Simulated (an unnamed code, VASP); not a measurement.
One calculation of AlN, two programs

```xyz
2
Lattice="-0.0305 2.0287 2.0287 2.0287 -0.0305 2.0287 2.0287 2.0287 -0.0305" Properties=species:S:1:pos:R:3 pbc="T T T"
Al    0.0000    0.0000    0.0000
N     2.0134    2.0134    2.0134
```

Change from the starting cell: epitaxial_111 strain +2.0%.

Alike in both runs: task single point; functional r2SCAN; k mesh 10 × 10 × 10; no spin polarisation.

|  | VASP | unnamed code |
| --- | --- | --- |
| version | VASP 6.6.1 | unnamed code |
| potentials or method | VASP PAW PBE potentials, release 64 (Al, N) | plane waves, PAW |
| plane-wave cutoff (eV) | 520 | 500 |
| occupations | gaussian, width 0.01 eV | fixed |
| valence electrons in the cell | 8 | 8 |

VASP gave:

* gap on the k mesh at the Fermi level (eV): 4.89
* pressure (GPa): -10.2
* traceless stress, the component that is largest in VASP (GPa): 4.71

Q: Estimate the unnamed code's values.

A: gap on the k mesh at the Fermi level (eV): 4.88; pressure (GPa): -9.4; traceless stress, the component that is largest in VASP (GPa): 4.71.

VASP's potentials were made for PBE, not for r2SCAN.

Run times:

|  | VASP | unnamed code |
| --- | --- | --- |
| wall time | not given | 1.6 s |
| run on | 1 core | 2 threads |
| processor | AMD EPYC 9R45 (Zen 5) | AMD EPYC 7R13 (Zen 3) |
| launch command | `mpirun -np 1 vasp_std > vasp.out` | `dft run input.yaml --threads 2 --pin off --max-ram 29491MiB --backend cpu --events-out ev --progress --plain --runs-dir out` |

Each time is that of a single run on a host shared with other jobs, which can slow it. A run may also have computed things that aren't shown. The unnamed code was a development build.
